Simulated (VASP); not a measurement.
# As in VASP: single point with PBEsol+D4

Aim: the single point of As with PBEsol+D4.

Program: VASP 6.6.1. These are calculated values, not measurements. Logs are shortened: lines on timing, memory, paths and dates and some standing lists are left out, and cuts for length are marked.

## (1) The cell of the first run

The cell holds a slab with vacuum, 2 atoms: a = 3.526 Å, b = 3.526 Å, c = 23.220 Å, α = 90.00°, β = 90.00°, γ = 120.00°.

## (2) Single point, PBEsol+D4

The input, INCAR:

```
PREC = Accurate
ENCUT = 400
EDIFF = 1E-6
ISMEAR = 0
SIGMA = 0.04
LREAL = False
LASPH = True
NELM = 120
ALGO = Normal
ISIF = 2
LWAVE = False
LCHARG = False
LDIPOL = True
IDIPOL = 3
DIPOL = 0.5 0.5 0.640
GGA = PS
IVDW = 13
NBANDS = 12
GGA_COMPAT = False
NELMDL = -8
```

The input, KPOINTS:

```
regular mesh
0
Gamma
  12 12 1
```

The input, POSCAR:

```
As
1.0
    3.5256610181      0.0000000000      0.0000000000
   -1.7628305090      3.0533120068      0.0000000000
    0.0000000000      0.0000000000     23.2200000000
As
2
Direct
    0.3333333333      0.6666666667      0.6100677671
    0.6666666667      0.3333333333      0.6702390268
```

Potentials or basis: VASP PAW PBE potentials, release 64 (As).

The run is started by

```console
cat potpaw_PBE.64/As/POTCAR > POTCAR
mpirun -np 1 vasp_std > vasp.out
```

OUTCAR:

```text
PREC = Accurate
   ENCUT = 400
   EDIFF = 1E-6
   ISMEAR = 0
   LREAL = False
   LASPH = True
   NELM = 120
   ISIF = 2
   GGA = PS
   IVDW = 13
   NELMDL = -8

 ion  position               nearest neighbor table
   1  0.333  0.667  0.610-   2 2.47   2 2.47   2 2.47
   2  0.667  0.333  0.670-   1 2.47   1 2.47   1 2.47

  LATTYP: Found a hexagonal cell.
 ALAT       =     3.5256610181
 C/A-ratio  =     6.5859990171

  Lattice vectors:

 A1 = (   3.5256610181,   0.0000000000,   0.0000000000)
 A2 = (  -1.7628305090,   3.0533120068,   0.0000000000)
 A3 = (   0.0000000000,   0.0000000000,  23.2200000000)

Analysis of symmetry for initial positions (statically):
=====================================================================
 Subroutine PRICEL returns:
 Original cell was already a primitive cell.

 Routine SETGRP: Setting up the symmetry group for a
 hexagonal supercell.

 Subroutine GETGRP returns: Found 12 space group operations
 (whereof  6 operations were pure point group operations)
 out of a pool of 24 trial point group operations.

The static configuration has the point symmetry C_3v.
 The point group associated with its full space group is D_3d.

Analysis of symmetry for dynamics (positions and initial velocities):
=====================================================================
 Subroutine PRICEL returns:
 Original cell was already a primitive cell.

 Routine SETGRP: Setting up the symmetry group for a
 hexagonal supercell.

 Subroutine GETGRP returns: Found 12 space group operations
 (whereof  6 operations were pure point group operations)
 out of a pool of 24 trial point group operations.

The dynamic configuration has the point symmetry C_3v.
 The point group associated with its full space group is D_3d.

 Subroutine INISYM returns: Found 12 space group operations
 (whereof  6 operations are pure point group operations),
 and found     1 'primitive' translations

----------------------------------------------------------------------------------------

                                     Primitive cell

  volume of cell :     249.9620

  direct lattice vectors                    reciprocal lattice vectors
     3.525661018  0.000000000  0.000000000     0.283634755  0.163756602  0.000000000
    -1.762830509  3.053312007  0.000000000     0.000000000  0.327513205  0.000000000
     0.000000000  0.000000000 23.220000000     0.000000000  0.000000000  0.043066322

  length of vectors
     3.525661018  3.525661018 23.220000000     0.327513205  0.327513205  0.043066322

  position of ions in fractional coordinates (direct lattice)
     0.333333333  0.666666667  0.610067767
     0.666666667  0.333333333  0.670239027

  ion indices of the primitive-cell ions
   primitive index   ion index
[... 90 lines left out ...]
  Fermi-wavevector in a.u.,A,eV,Ry     =   0.559908  1.058073  4.265389  0.313497
  Thomas-Fermi vector in A             =   1.595557
   LORBIT       =      0    0 simple, 1 ext, 2 COOP (PROOUT), +10 PAW based schemes
   GGA     = PS    functional components
   LHFCALC =     F    Hartree Fock is set to
   AEXX    =    0.0000 exact exchange contribution
   IVDW    =    13    specifies the selected vdW correction
   LEPSILON=     F    determine dielectric tensor
   LRPA    =     F    only Hartree local field effects (RPA)
 non-spin polarized calculation
 Gauss-broadening in eV      SIGMA  =   0.04
  energy-cutoff  :      400.00
  volume of cell :      249.96
 maximum number of plane-waves:      4558
 NGX is ok and might be reduce to    24

 dipolmoment           0.000000      0.000000     -0.000000 electrons x Angstroem

 number of electron      10.0000003 magnetization

 dipolmoment           0.000000      0.000000      0.000003 electrons x Angstroem

 Free energy of the ion-electron system (eV)
  ---------------------------------------------------
  ext. energy  EPLUGINS =         0.00000000
  ---------------------------------------------------
  free energy    TOTEN  =       -10.00936059 eV

  energy without entropy =      -10.00936059  energy(sigma->0) =      -10.00936059

 E-fermi :  -3.3223     XC(G=0):  -2.2968

 val. band max:       -3.5621849996   @ k =   0.0000   0.0000   0.0000
 cond. band min:      -2.1456824183   @ k =   0.3333   0.0000   0.0000
 fundamental gap:      1.4165025813
 Fermi energy:        -3.3223496614

 k-point     1 :       0.0000    0.0000    0.0000
  band No.  band energies     occupation
      1     -17.5719      2.00000
      2     -11.0063      2.00000
      3      -4.4375      2.00000
      4      -3.5622      2.00000
      5      -3.5622      2.00000
      6      -1.4386      0.00000
      7      -0.0210      0.00000
      8      -0.0210      0.00000
      9       1.2061      0.00000
     10       1.4515      0.00000
     11       1.9799      0.00000
     12       2.3556      0.00000
[... 256 lines left out ...]
 k-point    19 :       0.3333    0.3333    0.0000
  band No.  band energies     occupation
      1     -13.7552      2.00000
      2     -13.7552      2.00000
      3      -8.3588      2.00000
      4      -5.7965      2.00000
      5      -5.7965      2.00000
      6      -1.8820      0.00000
      7       0.9374      0.00000
      8       0.9374      0.00000
      9       4.4269      0.00000
     10       5.5148      0.00000
     11       5.5148      0.00000
     12       6.2079      0.00000

------------------------ aborting loop because EDIFF is reached ----------------------------------------

 vacuum level on the upper side and lower side of the slab       (xc-potential included)        -0.008        -0.008

  DFT-D4 for vdW energy calculation

  Edisp (eV):   -0.23731

  FORCE on cell =-STRESS in cart. coord.  units (eV):
  Direction    XX          YY          ZZ          XY          YZ          ZX
  --------------------------------------------------------------------------------------
  -------------------------------------------------------------------------------------
  Total       0.08466     0.08466     0.08950     0.00000     0.00000    -0.00000
  in kB       0.54265     0.54265     0.57366     0.00000     0.00000    -0.00000
  external pressure =        0.55 kB  Pullay stress =        0.00 kB

 VOLUME and BASIS-vectors are now :
 -----------------------------------------------------------------------------
  energy-cutoff  :      400.00
  volume of cell :      249.96
      direct lattice vectors                 reciprocal lattice vectors
     3.525661018  0.000000000  0.000000000     0.283634755  0.163756602  0.000000000
    -1.762830509  3.053312007  0.000000000     0.000000000  0.327513205  0.000000000
     0.000000000  0.000000000 23.220000000     0.000000000  0.000000000  0.043066322

 POSITION                                       TOTAL-FORCE (eV/Angst)
 -----------------------------------------------------------------------------------
     -0.00000      2.03554     14.16577        -0.000000     -0.000000     -0.068384
      1.76283      1.01777     15.56295         0.000000      0.000000      0.068384
 -----------------------------------------------------------------------------------
    total drift:                                0.000000      0.000000      0.000029

  FREE ENERGIE OF THE ION-ELECTRON SYSTEM (eV)
  ---------------------------------------------------
  free  energy   TOTEN  =       -10.2466671519 eV

  energy  without entropy=      -10.2466671519  energy(sigma->0) =      -10.24666715

 vacuum level on the upper side and lower side of the slab         1.669         1.670
```

stdout:

```text
POSCAR found type information on POSCAR As
 POSCAR found :  1 types and       2 ions
 scaLAPACK will be used
 -----------------------------------------------------------------------------
|                                                                             |
|                                                                             |
|     You enforced a specific xc type in the INCAR file but a different       |
|     I HOPE YOU KNOW WHAT YOU ARE DOING!                                     |
|                                                                             |
 -----------------------------------------------------------------------------

 LDA part: xc-table for (Slater+PW92), standard interpolation
 POSCAR, INCAR and KPOINTS ok, starting setup
 FFT: planning ... GRIDC
 FFT: planning ... GRID_SOFT
 FFT: planning ... GRID
 WAVECAR not read
 entering main loop
```

It took 65 s on 1 thread of Intel Xeon (Emerald Rapids), shared host; peak memory 0.28 GiB.

Results:

| Property | Result |
| --- | --- |
| Free energy | -10.2467 eV |
| Largest force | 0.068 eV/Å |
| Band gap on the k mesh | 1.42 eV (least direct gap 2.12 eV) |
| Dispersion energy per atom | -0.119 eV |

Forces on the atoms (eV/Å):
```
As   0.000  0.000 -0.068
As   0.000  0.000  0.068
```

Levels at points of the mesh, in eV from the valence-band top:
```
           k point  band 1  band 2  band 3  band 4  band 5  band 6  band 7  band 8  band 9  band 10
(0.00, 0.00, 0.00)  -14.01   -7.44   -0.88    0.00    0.00    2.12    3.54    3.54    4.77     5.01
(0.50, 0.00, 0.00)  -11.38   -9.37   -3.72   -2.04   -1.86    1.82    2.91    4.53    6.05     8.36
```

Caveat: the PAW data sets were made with another functional, which shifts forces and pressure a little.
